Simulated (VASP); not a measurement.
Crystal: Ga4AsP3.

```
CELL_PARAMETERS angstrom
5.40802 0.00000 0.00000
0.00000 5.40802 0.00000
0.00000 0.00000 5.40802
ATOMIC_POSITIONS crystal
Ga 0.75000 0.75000 0.75000
Ga 0.75000 0.25000 0.25000
Ga 0.25000 0.75000 0.25000
Ga 0.25000 0.25000 0.75000
P 0.50000 0.50000 0.00000
P 0.50000 0.00000 0.50000
P 0.00000 0.50000 0.50000
As 0.00000 0.00000 0.00000
```

| Quantity | Value |
| --- | --- |
| Program | VASP 6.6.1 |
| Task | relaxation of cell and atoms |
| Functional | PBE |
| Potentials or basis | VASP PAW PBE potentials, release 64 (Ga_d, P, As) |
| Cutoff | 600 eV |
| k mesh | 4 × 4 × 4 |
| Occupations | gaussian, width 0.1 eV |
| Spin | no spin polarisation |

At the start: pressure 7.7 GPa; volume 19.77 Å³/atom.

Task: How do energy, volume and symmetry change on relaxing?

Result: Over 6 steps the energy falls by 47.3 meV/atom and the volume is 21.49 Å³/atom (+8.7 %); space group P-43m (No. 215, to 0.1 Å) before and after.

The path:
| step | energy change (eV) | largest force (eV/Å) | pressure (GPa) | volume (Å³) |
| --- | --- | --- | --- | --- |
| 1 | 0.0000 | 0.8107 | 7.69 | 158.17 |
| 2 | -0.2908 | 0.0269 | -3.14 | 180.89 |
| 3 | -0.3704 | 0.2405 | -0.27 | 173.06 |
| 4 | -0.3703 | 0.2496 | -0.16 | 172.76 |
| 5 | -0.3778 | 0.0836 | 0.06 | 172.20 |
| 6 | -0.3785 | 0.0086 | 0.16 | 171.95 |

Final structure:
```yaml
crystal:
  lattice:
    - [5.56079, 0.00000, 0.00000]
    - [0.00000, 5.56079, 0.00000]
    - [0.00000, 0.00000, 5.56079]
  atoms:
    - { symbol: Ga, position: [0.74554, 0.74554, 0.74554] }
    - { symbol: Ga, position: [0.74554, 0.25446, 0.25446] }
    - { symbol: Ga, position: [0.25446, 0.74554, 0.25446] }
    - { symbol: Ga, position: [0.25446, 0.25446, 0.74554] }
    - { symbol: P, position: [0.50000, 0.50000, 0.00000] }
    - { symbol: P, position: [0.50000, 0.00000, 0.50000] }
    - { symbol: P, position: [0.00000, 0.50000, 0.50000] }
    - { symbol: As, position: [0.00000, 0.00000, 0.00000] }
```

Time and hardware: the PBE cell relaxation behind this (8 atoms in its input) took 14 min on one MPI rank of virtual AMD Turin. Command: `mpirun -np 1 vasp_std > vasp.out`. The host was shared with other jobs.
